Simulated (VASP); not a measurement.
A run of VASP 6.6.1:

File INCAR:

```
ALGO     = Normal         # electronic algorithm
EDIFF    = 1E-6           # SCF threshold, eV
ENCUT    = 500            # plane-wave cutoff, eV
GGA      = CA             # functional
GGA_COMPAT= False        
ISIF     = 2              # what is computed and relaxed
ISMEAR   = 0              # smearing method
LASPH    = True           # aspherical terms in the spheres
LCHARG   = False          # write CHGCAR
LREAL    = False          # projectors in reciprocal space
LWAVE    = False          # write WAVECAR
NBANDS   = 27             # bands
NELM     = 120            # most SCF steps
PREC     = Accurate       # precision mode
SIGMA    = 0.1            # smearing width, eV
```

Contents of KPOINTS:

```
k-points
0
Gamma
  6 6 6
```

The input POSCAR:

```
InSe
1.0
    2.0233426200      1.1681774100      8.6085246200
   -2.0233426200      1.1681774100      8.6085246200
    0.0000000000     -2.3363548200      8.6085246200
In Se
2 2
Direct
    0.1103465100      0.1103465100      0.1103465100
    0.0018301300      0.0018301300      0.0018301300
    0.6197098100      0.6197098100      0.6197098100
    0.8258115400      0.8258115400      0.8258115400
```

Potentials or basis: VASP PAW LDA potentials, release 64 (In_d, Se).

Command:

```sh
$ cat potpaw_LDA.64/In_d/POTCAR potpaw_LDA.64/Se/POTCAR > POTCAR
$ mpirun -np 1 vasp_std > vasp.out
```

Hardware: 1 thread of Intel(R) Xeon(R) Processor (Emerald Rapids), on a shared host.

How long does it take, and how much memory?

It took 6.7 min on 1 thread of Intel(R) Xeon(R) Processor (Emerald Rapids) (shared host), peak memory 0.52 GiB. Counts: scf iterations 13, k points 32.
